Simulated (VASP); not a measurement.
A run of VASP 6.6.1 is set up as follows.

The input INCAR:

```
SYSTEM = AgBiCO
ALGO = Normal ; EDIFF = 1E-6
ENCUT = 520 ; GGA = PE
ISIF = 2 ; ISMEAR = 0
LASPH = .True. ; LCHARG = .False.
LREAL = .False. ; LWAVE = .False.
NBANDS = 26 ; NELM = 100
PREC = Accurate ; SIGMA = 0.1
```

File KPOINTS:

```
k-points
0
Gamma
  4 4 4
  0 0 0
```

File POSCAR:

```
AgBiCO
1.0
    3.0603166360     -3.2378492969      0.0000000000
    3.0603166360      3.2378492969      0.0000000000
    0.0000000000      0.0000000000      4.1903547589
Ag C Bi O
1 1 1 1
Direct
    0.0000000000      0.0000000000      0.0000000000
    0.5000000000      0.5000000000      0.0000000000
    0.0000000000      0.0000000000      0.5000000000
    0.5000000000      0.5000000000      0.5000000000
```

Potentials or basis: VASP PAW PBE potentials, release 64 (Ag, C, Bi_d, O).

Launch:

```bash
$ cat potpaw_PBE.64/Ag/POTCAR potpaw_PBE.64/C/POTCAR potpaw_PBE.64/Bi_d/POTCAR potpaw_PBE.64/O/POTCAR > POTCAR
$ mpirun -np 1 vasp_std > vasp.out
```

Question: Predict the pressure.

Answer: 31.1 GPa.

Question: What does it give for the band gap on the k mesh?

Answer: Zero (bands 18 and 19 overlap by 0.67 eV).

Stress tensor (GPa, compression positive):
```
-13.40   0.00   0.00
  0.00  -9.67   0.00
  0.00   0.00 116.39
```

Caveat: the k points lie up to 0.37 Å⁻¹ apart, too coarse for converged energies and pressures of a metal; the cell differs from its parent crystal (N replaced by Bi, lengths x 1.129, strained); spin-orbit coupling is left out, which moves the levels of the heavy elements.

Run time: the PBE single point behind this (4 atoms in its input) needed 28 s of wall time on one MPI rank of Intel Xeon Platinum 8488C (Sapphire Rapids). The host was shared with other jobs, which can slow a run.
